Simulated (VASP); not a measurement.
A run of VASP 6.6.1 is set up as follows.

The input INCAR:

```
PREC     = Accurate       # precision mode
ENCUT    = 400            # plane-wave cutoff, eV
EDIFF    = 1E-6           # SCF threshold, eV
ISMEAR   = 0              # smearing method
SIGMA    = 0.01           # smearing width, eV
LREAL    = F              # projectors in reciprocal space
LASPH    = T              # aspherical terms in the spheres
NELM     = 120            # most SCF steps
ALGO     = Normal         # electronic algorithm
ISIF     = 2              # what is computed and relaxed
LWAVE    = F              # write WAVECAR
LCHARG   = T              # write CHGCAR
LDIPOL   = T            
IDIPOL   = 3            
DIPOL    = 0.5 0.5 0.500
GGA      = PE             # functional
IVDW     = 12             # dispersion correction
LELF     = T              # ELF
LVHAR    = T            
LVACPOTAV= T            
NBANDS   = 16             # bands
GGA_COMPAT= F            
NELMDL   = -8
```

KPOINTS

```
regular mesh
0
Gamma
  9 9 1
```

File POSCAR:

```
InAs
1.0
    4.2860000000      0.0000000000      0.0000000000
   -2.1430000000      3.7117848806      0.0000000000
    0.0000000000      0.0000000000     28.0000000000
In As
1 1
Direct
    0.3333333333      0.6666666667      0.5000000000
    0.6666666667      0.3333333333      0.5000000000
```

Potentials or basis: VASP PAW PBE potentials, release 64 (In_d, As).

Run with:

```sh
$ cat potpaw_PBE.64/In_d/POTCAR potpaw_PBE.64/As/POTCAR > POTCAR
$ mpirun -np 1 vasp_std > vasp.out
```

Q: Estimate the dispersion energy per atom.

A: -0.138 eV.

Time and hardware: the PBE+D3(BJ) single point behind this (2 atoms in its input) took 74 s on one MPI rank of Intel Xeon 6975P-C (Granite Rapids). The host was shared with other jobs, which can slow a run.
